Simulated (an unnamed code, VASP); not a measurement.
**One calculation of HC8Cl, two programs**

```
C Cl H
1.0
     4.93140    0.00000    0.00000
    -2.46570    4.27072    0.00000
     0.00000    0.00000   18.00000
C Cl H
8 1 1
Cartesian
  0.0000 1.4236 4.0000
  -1.2329 3.5589 4.0000
  2.4657 1.4236 4.0000
  1.2329 3.5589 4.0000
  1.2329 0.7118 4.0000
  0.0000 2.8471 4.0000
  3.6986 0.7118 4.0000
  2.4657 2.8471 4.0000
  -0.7200 1.4236 5.4400
  0.7200 1.4236 5.4400
```

Alike in both runs: task single point; functional PBE; dispersion D3(BJ); k mesh 6 × 6 × 1; occupations gaussian, width 0.1 eV; no spin polarisation.

```csv
,VASP,unnamed code
version,VASP 6.6.1,unnamed code
potentials or method,"VASP PAW PBE potentials, release 64 (C, Cl, H), cutoff 520 eV","scalar-relativistic, plane waves, PAW"
valence electrons in the cell,40,40
```

|  | VASP | unnamed code | unnamed code less VASP |
| --- | --- | --- | --- |
| gap on the k mesh at the Fermi level (eV) | 0.47 | 0.48 | +0.014 |
| least direct gap on the mesh (eV) | 0.47 | 0.48 | +0.014 |
| rms of the force components (eV/Å) | 3.885 | 3.932 | +0.0476 |

Atom by atom the forces differ by 0.053 eV/Å (rms over components).

Run times:

|  | VASP | unnamed code |
| --- | --- | --- |
| wall time | not given | 32 s |
| run on | 1 core | 1 thread |
| processor | Intel Xeon 8259CL | Arm Neoverse V1 |
| launch command | `mpirun -np 1 vasp_std > vasp.out` | `dft run input.yaml --threads 1 --pin off --max-ram 3072MiB --backend cpu --events-out ev --progress --plain --runs-dir out` |

Each time is that of a single run on a host shared with other jobs, which can slow it. A run may also have computed things that aren't shown. The unnamed code was a development build.
